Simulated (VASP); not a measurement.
# InP (F-43m) in VASP: dielectric tensor with LDA

Aim: the dielectric tensor of InP with LDA.

Everything below comes from runs of VASP 6.6.1. Logs are shortened: lines on timing, memory, paths and dates and some standing lists are left out, and cuts for length are marked.

**1. The cell of the first run**

The structure is cubic, space group F-43m (No. 216). Conventional cell: a = 5.861 Å, b = 5.861 Å, c = 5.861 Å, α = 90.00°, β = 90.00°, γ = 90.00°. In (site symmetry -43m) has 4 P at 2.54 Å within 3.3 Å. Within 3.3 Å of P (site symmetry -43m) lie 4 In at 2.54 Å.

**2. Dielectric tensor, LDA**

Contents of INCAR:

```
ALGO = Normal
EDIFF = 1E-8
ENCUT = 400
GGA_COMPAT = F
ISIF = 2
ISMEAR = 0
LASPH = T
LCHARG = F
LEPSILON = T
LREAL = F
LWAVE = F
NELM = 120
PREC = Accurate
SIGMA = 0.01
```

Contents of KPOINTS:

```
k-points
0
Gamma
  6 6 6
```

Contents of POSCAR:

```
InP
1.0
    4.1443530000      0.0000000000      0.0000000000
    2.0721765000      3.5891149803      0.0000000000
    2.0721765000      1.1963716601      3.3838500547
In P
1 1
Direct
    0.0000000000      0.0000000000      0.0000000000
    0.2500000000      0.2500000000      0.2500000000
```

Potentials or basis: VASP PAW LDA potentials, release 64 (In_d, P).

Run with:

```bash
cat potpaw_LDA.64/In_d/POTCAR potpaw_LDA.64/P/POTCAR > POTCAR
mpirun -np 1 vasp_std > vasp.out
```

OUTCAR:

```text
EDIFF = 1E-8
   ENCUT = 400
   ISIF = 2
   ISMEAR = 0
   LASPH = T
   LEPSILON = T
   LREAL = F
   NELM = 120
   PREC = Accurate

 ion  position               nearest neighbor table
   1  0.000  0.000  0.000-   2 2.54   2 2.54   2 2.54   2 2.54
   2  0.250  0.250  0.250-   1 2.54   1 2.54   1 2.54   1 2.54

  LATTYP: Found a face centered cubic cell.
 ALAT       =     5.8610002199

  Lattice vectors:

 A1 = (   4.1443530000,   0.0000000000,   0.0000000000)
 A2 = (   2.0721765000,   3.5891149803,   0.0000000000)
 A3 = (   2.0721765000,   1.1963716601,   3.3838500547)

Analysis of symmetry for initial positions (statically):
=====================================================================
 Subroutine PRICEL returns:
 Original cell was already a primitive cell.

 Routine SETGRP: Setting up the symmetry group for a
 face centered cubic supercell.

 Subroutine GETGRP returns: Found 24 space group operations
 (whereof 24 operations were pure point group operations)
 out of a pool of 48 trial point group operations.

The static configuration has the point symmetry T_d .

Analysis of symmetry for dynamics (positions and initial velocities):
=====================================================================
 Subroutine PRICEL returns:
 Original cell was already a primitive cell.

 Routine SETGRP: Setting up the symmetry group for a
 face centered cubic supercell.

 Subroutine GETGRP returns: Found 24 space group operations
 (whereof 24 operations were pure point group operations)
 out of a pool of 48 trial point group operations.

The dynamic configuration has the point symmetry T_d .

 Subroutine INISYM returns: Found 24 space group operations
 (whereof 24 operations are pure point group operations),
 and found     1 'primitive' translations

----------------------------------------------------------------------------------------

                                     Primitive cell

  volume of cell :      50.3333

  direct lattice vectors                    reciprocal lattice vectors
     4.144353000  0.000000000  0.000000000     0.241292187 -0.139310109 -0.098507123
     2.072176500  3.589114980  0.000000000     0.000000000  0.278620218 -0.098507123
     2.072176500  1.196371660  3.383850055     0.000000000  0.000000000  0.295521369

  length of vectors
     4.144353000  4.144353000  4.144353000     0.295521369  0.295521369  0.295521369

  position of ions in fractional coordinates (direct lattice)
     0.000000000  0.000000000  0.000000000
     0.250000000  0.250000000  0.250000000

  ion indices of the primitive-cell ions
   primitive index   ion index
                 1           1
                 2           2

----------------------------------------------------------------------------------------

 KPOINTS: k-points

Automatic generation of k-mesh.
 Grid dimensions read from file:
 generate k-points for:    6    6    6

 Generating k-lattice:

  Cartesian coordinates                     Fractional coordinates (reciprocal lattice)
     0.040215365 -0.023218352 -0.016417854     0.166666667  0.000000000 -0.000000000
     0.000000000  0.046436703 -0.016417854     0.000000000  0.166666667  0.000000000
     0.000000000  0.000000000  0.049253561     0.000000000  0.000000000  0.166666667

  Length of vectors
     0.049253561  0.049253561  0.049253561

  Shift w.r.t. Gamma in fractional coordinates (k-lattice)
     0.000000000  0.000000000  0.000000000

 Subroutine IBZKPT returns following result:
 ===========================================

 Found     16 irreducible k-points:

 Following reciprocal coordinates:
            Coordinates               Weight
  0.000000  0.000000  0.000000      1.000000
  0.166667  0.000000  0.000000      8.000000
  0.333333  0.000000  0.000000      8.000000
  0.500000  0.000000  0.000000      4.000000
  0.166667  0.166667 -0.000000      6.000000
  0.333333  0.166667  0.000000     24.000000
[... 8 lines left out ...]
 -0.333333  0.333333  0.166667     24.000000
 -0.333333  0.500000  0.166667     12.000000
   k-points           NKPTS =     16   k-points in BZ     NKDIM =     16   number of bands    NBANDS=     13
   number of dos      NEDOS =    301   number of ions     NIONS =      2
   total plane-waves  NPLWV =  21952
   dimension x,y,z NGX =    28 NGY =   28 NGZ =   28
   dimension x,y,z NGXF=    56 NGYF=   56 NGZF=   56
   ions per type =               1   1
   NGX,Y,Z   is equivalent  to a cutoff of  11.23, 11.23, 11.23 a.u.
   NGXF,Y,Z  is equivalent  to a cutoff of  22.46, 22.46, 22.46 a.u.
 SYSTEM =  unknown system
   PREC   = accura    normal or accurate (medium, high low for compatibility)
   ISTART =      0    job   : 0-new  1-cont  2-samecut
   ICHARG =      2    charge: 1-file 2-atom 10-const
   ISPIN  =      1    spin polarized calculation?
   LNONCOLLINEAR =      F non collinear calculations
   LSORBIT =      F    spin-orbit coupling
   LASPH  =      T    aspherical Exc in radial PAW
   ENCUT  =  400.0 eV  29.40 Ry    5.42 a.u.   6.76  6.76  6.76*2*pi/ulx,y,z
   NELM   =    120;   NELMIN=  2; NELMDL= -5     # of ELM steps
   EDIFF  = 0.1E-07   stopping-criterion for ELM
   LREAL  =      F    real-space projection
   EDIFFG = 0.1E-06   stopping-criterion for IOM
   NSW    =      0    number of steps for IOM
   IBRION =     -1    ionic relax: 0-MD 1-quasi-New 2-CG
   NFREE  =      0    steps in history (QN), initial steepest desc. (CG)
   ISIF   =      2    stress and relaxation
   ISYM   =      2    0-nonsym 1-usesym 2-fastsym
   POTIM  = 0.5000    time-step for ionic-motion
   TEBEG  =    0.0;   TEEND  =   0.0 temperature during run
   PSTRESS=    0.0 pullay stress
   NELECT =      18.0000    total number of electrons
   NUPDOWN=      -1.0000    fix difference up-down
   EMIN   =  10.00;   EMAX   =-10.00  energy-range for DOS
   EFERMI =   0.00;   METHOD = LEGACY
   ISMEAR =     0;   SIGMA  =   0.01  broadening in eV -4-tet -1-fermi 0-gaus
   EFERMI_NEDOS =   21; number of points for ismear=-14 and -15
   IALGO  =     38    algorithm
   IMIX   =      4    mixing-type and parameters
     AMIX     =   0.40;   BMIX     =  1.00
     AMIX_MAG =   1.60;   BMIX_MAG =  1.00
  volume/ion in A,a.u.               =      25.17       169.83
  Fermi-wavevector in a.u.,A,eV,Ry     =   1.162021  2.195901 18.371845  1.350292
  Thomas-Fermi vector in A             =   2.298587
   LORBIT       =      0    0 simple, 1 ext, 2 COOP (PROOUT), +10 PAW based schemes
   GGA     = CA    functional components
   LHFCALC =     F    Hartree Fock is set to
   AEXX    =    0.0000 exact exchange contribution
   IVDW    =     0    specifies the selected vdW correction
   LEPSILON=     T    determine dielectric tensor
   LRPA    =     F    only Hartree local field effects (RPA)
 non-spin polarized calculation
 Gauss-broadening in eV      SIGMA  =   0.01
  energy-cutoff  :      400.00
  volume of cell :       50.33
 maximum number of plane-waves:       941
   NGX = 13   NGY = 13   NGZ = 13

--------------------------------------- Ionic step        1  -------------------------------------------

 number of electron      17.9999990 magnetization

 E-fermi :   5.0929     XC(G=0):  -9.6092

 val. band max:        5.0162344623   @ k =   0.0000   0.0000   0.0000
 cond. band min:       5.5233979351   @ k =   0.0000   0.0000   0.0000
 fundamental gap:      0.5071634728
 Fermi energy:         5.0928542629

 k-point     1 :       0.0000    0.0000    0.0000
  band No.  band energies     occupation
      1      -9.1788      2.00000
      2      -9.1788      2.00000
      3      -9.1788      2.00000
      4      -9.0243      2.00000
      5      -9.0243      2.00000
      6      -6.5304      2.00000
      7       5.0162      2.00000
      8       5.0162      2.00000
      9       5.0162      2.00000
     10       5.5234      0.00000
     11       8.9738      0.00000
     12       8.9738      0.00000
     13       8.9738      0.00000
[... 225 lines left out ...]
 k-point    16 :      -0.3333    0.5000    0.1667
  band No.  band energies     occupation
      1      -9.3389      2.00000
      2      -9.1061      2.00000
      3      -9.0809      2.00000
      4      -9.0538      2.00000
      5      -9.0020      2.00000
      6      -4.0434      2.00000
      7      -0.7400      2.00000
      8       2.1561      2.00000
      9       2.1703      2.00000
     10       8.1545      0.00000
     11       8.5201      0.00000
     12      11.6645      0.00000
     13      11.9450      0.00000

  FORCE on cell =-STRESS in cart. coord.  units (eV):
  Direction    XX          YY          ZZ          XY          YZ          ZX
  --------------------------------------------------------------------------------------
  -------------------------------------------------------------------------------------
  Total       -0.3732505     -0.3732505     -0.3732505      0.0000000     -0.0000000      0.0000000
  in kB      -11.8810770    -11.8810770    -11.8810770      0.0000000     -0.0000000      0.0000000
  external PRESSURE =     -11.8810770 kB  Pullay stress =       0.0000000 kB

 VOLUME and BASIS-vectors are now :
 -----------------------------------------------------------------------------
  energy-cutoff  :      400.00
  volume of cell :       50.33
      direct lattice vectors                 reciprocal lattice vectors
     4.144353000  0.000000000  0.000000000     0.241292187 -0.139310109 -0.098507123
     2.072176500  3.589114980  0.000000000     0.000000000  0.278620218 -0.098507123
     2.072176500  1.196371660  3.383850055     0.000000000  0.000000000  0.295521369

 POSITION                                       TOTAL-FORCE (eV/Angst)
 -----------------------------------------------------------------------------------
      0.00000      0.00000      0.00000        -0.000000      0.000000      0.000000
      2.07218      1.19637      0.84596         0.000000     -0.000000      0.000000
 -----------------------------------------------------------------------------------
    total drift:                                0.000000      0.000000      0.000000

  FREE ENERGIE OF THE ION-ELECTRON SYSTEM (eV)
  ---------------------------------------------------
  free  energy   TOTEN  =        -9.6567238318 eV

  energy  without entropy=       -9.6567238318  energy(sigma->0) =       -9.65672383

 HEAD OF MICROSCOPIC STATIC DIELECTRIC TENSOR (INDEPENDENT PARTICLE, excluding Hartree and local field effects)
 ------------------------------------------------------
          37.502782    -0.000000    -0.000000
          -0.000000    37.502782     0.000000
           0.000000     0.000000    37.502782
 ------------------------------------------------------

 Free energy of the ion-electron system (eV)
  ---------------------------------------------------
  ---------------------------------------------------
  free energy    TOTEN  =        -5.12953236 eV

  energy without entropy =       -5.12953236

------------------------ aborting loop because EDIFF is reached ----------------------------------------

--------------------------------------- Ionic step        2  -------------------------------------------

------------------------ aborting loop because EDIFF is reached ----------------------------------------

--------------------------------------- Ionic step        3  -------------------------------------------

 Free energy of the ion-electron system (eV)
  ---------------------------------------------------
  ---------------------------------------------------
  free energy    TOTEN  =        -5.12955946 eV

  energy without entropy =       -5.12955946

------------------------ aborting loop because EDIFF is reached ----------------------------------------

 PIEZOELECTRIC TENSOR FIELD DIRECTION 3  (e Angst)
 -----------------------------------------------------------------------------
    -1.96907 -0.00000  0.00000           ( -0.02420 -0.00000 -0.00000)
    -0.00000 -1.96907 -0.00000           ( -0.00000 -0.02420 -0.00000)
    -0.00000 -0.00000  3.93731           ( -0.00000 -0.00000  0.04841)

 PIEZOELECTRIC TENSOR FIELD DIRECTION 3  (C/m^2)
 -----------------------------------------------------------------------------
    -0.62678 -0.00000  0.00000
    -0.00000 -0.62678 -0.00000
    -0.00000 -0.00000  1.25330

 MACROSCOPIC STATIC DIELECTRIC TENSOR (including local field effects in DFT)
 ------------------------------------------------------
          36.822687    -0.000000    -0.000000
          -0.000000    36.822687    -0.000000
          -0.000000     0.000000    36.822687
 ------------------------------------------------------

 PIEZOELECTRIC TENSOR (including local field effects)  for field in x, y, z        (e  Angst)
          XX          YY          ZZ          XY          YZ          ZX
  --------------------------------------------------------------------------------
  x     0.00000    -0.00000    -0.00000    -2.78823     0.00000    -1.97158
  y    -2.78823     2.78823     0.00000    -0.00000    -1.97158     0.00000
  z    -1.97158    -1.97158     3.94316     0.00000     0.00000    -0.00000

 PIEZOELECTRIC TENSOR (including local field effects)  for field in x, y, z        (C/m^2)
          XX          YY          ZZ          XY          YZ          ZX
  --------------------------------------------------------------------------------
  x     0.00000    -0.00000    -0.00000    -0.88753     0.00000    -0.62758
  y    -0.88753     0.88753     0.00000    -0.00000    -0.62758     0.00000
  z    -0.62758    -0.62758     1.25516     0.00000     0.00000    -0.00000

 BORN EFFECTIVE CHARGES (including local field effects) (in |e|, cummulative output)
 ---------------------------------------------------------------------------------
 ion    1
    1     2.91884    -0.00000    -0.00000
    2    -0.00000     2.91884     0.00000
    3    -0.00000     0.00000     2.91884
 ion    2
    1    -2.91884     0.00000     0.00000
    2     0.00000    -2.91884    -0.00000
    3     0.00000    -0.00000    -2.91884
```

Wall time 2.8 min (1 thread of Intel Xeon 8481C, shared host); peak memory 0.21 GiB.

What came out:

```yaml
Band_gap_on_the_k_mesh: 0.51 eV
Electronic_dielectric_tensor_diagonal: 36.82
Born_charges_mean_of_the_diagonal: In +2.92; P -2.92 e
```

Electronic dielectric tensor:
```
36.82  0.00  0.00
 0.00 36.82  0.00
 0.00  0.00 36.82
```

Born effective charge tensors (e):
atom 1, In
```
2.92 0.00 0.00
0.00 2.92 0.00
0.00 0.00 2.92
```
atom 2, P
```
-2.92  0.00  0.00
 0.00 -2.92  0.00
 0.00  0.00 -2.92
```

Caveat: the gap is small at this level, which inflates the dielectric constant; semilocal functionals underestimate gaps, and a narrow one can read as zero; spin-orbit coupling is left out, which moves the levels of the heavy elements. Expect the measured gap to be larger: semilocal functionals such as LDA lack the derivative discontinuity.
